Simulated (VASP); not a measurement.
# Ta4Ge3: single point with PBE

The system is Ta4Ge3.

```
Ta Ge
1.0
     5.77002    0.00000    0.00000
    -2.88501    4.99698    0.00000
     0.00000    0.00000    5.18305
Ta Ge
4 3
Direct
  0.50000 0.00000 0.00000
  0.00000 0.50000 0.00000
  0.50000 0.50000 0.00000
  0.00000 0.00000 0.00000
  0.50000 0.00000 0.50000
  0.00000 0.50000 0.50000
  0.50000 0.50000 0.50000
```

The cell was generated, and may not be a known phase.

```json
{"Program": "VASP 6.6.1", "Task": "single point", "Functional": "PBE", "Potentials or basis": "VASP PAW PBE potentials, release 64 (Ta_pv, Ge_d)", "Cutoff": "500 eV", "k mesh": "4 × 4 × 3", "Occupations": "gaussian, width 0.2 eV", "Spin": "no spin polarisation"}
```

```json
{"Pressure": "0.1 GPa", "Band gap on the k mesh": "zero (bands 43 and 44 overlap by 1.14 eV)"}
```

Levels at points of the mesh, in eV from the Fermi level:
| k point | band 38 | band 39 | band 40 | band 41 | band 42 | band 43 | band 44 | band 45 | band 46 | band 47 |
| --- | --- | --- | --- | --- | --- | --- | --- | --- | --- | --- |
| (0.00, 0.00, 0.00) | -2.44 | -2.27 | -2.11 | -2.11 | -0.31 | 0.89 | 0.89 | 0.98 | 0.98 | 2.19 |
| (0.50, 0.00, 0.00) | -1.43 | -1.43 | -0.99 | -0.84 | -0.28 | -0.02 | 0.36 | 0.85 | 0.94 | 1.24 |

Wall time 72 s on 1 thread of Intel Xeon 8481C (shared host), peak memory 0.27 GiB.

Caveat: the k points lie up to 0.40 Å⁻¹ apart, too coarse for converged energies and pressures of a metal; spin-orbit coupling is left out, which moves the levels of the heavy elements.
